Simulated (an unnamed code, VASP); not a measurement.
# Two plane-wave programs on P

```xyz
4
Lattice="1.6582 -5.2944 0.0000 1.6582 5.2944 0.0000 0.0000 0.0000 4.3793" Properties=species:S:1:pos:R:3 pbc="T T T"
P     1.6582   -4.2335    0.3625
P     1.6582   -1.0609    2.5522
P     1.6582    4.2335    4.0168
P     1.6582    1.0609    1.8271
```

Alike in both runs: functional r2SCAN; k mesh 12 × 12 × 10; no spin polarisation.

The unnamed code relaxed the structure, and its values are those at the end. VASP's run is a single point on that final structure, the one shown.

```csv
,VASP,unnamed code
version,VASP 6.6.1,unnamed code
potentials or method,"VASP PAW PBE potentials, release 64 (P)","scalar-relativistic, plane waves, PAW"
plane-wave cutoff (eV),520,500
occupations,"gaussian, width 0.01 eV",fixed
valence electrons in the cell,20,20
```

|  | VASP | unnamed code | unnamed code less VASP |
| --- | --- | --- | --- |
| gap on the k mesh at the Fermi level (eV) | 0.11 | 0.11 | +0.003 |
| least direct gap on the mesh (eV) | 0.11 | 0.13 | +0.022 |
| pressure (GPa) | 0.8 | 1.4 | +0.67 |
| rms of the force components (eV/Å) | 0.059 | 0.000 | -0.0586 |

VASP's potentials were made for PBE, not for r2SCAN. The unnamed code's warnings: metallic iterate, stress scf threshold loose.

Time and hardware:

- unnamed code: 26 s of wall time on 16 threads of an Arm Neoverse N1, started by `dft run input.yaml --threads 16 --pin off --max-ram 20480MiB --backend cpu --events-out ev --progress --plain --runs-dir out`.

Each run was timed once on a shared host, so it is rough. The unnamed code's time covers its whole relaxation, of 4 steps. The unnamed code was a development build.
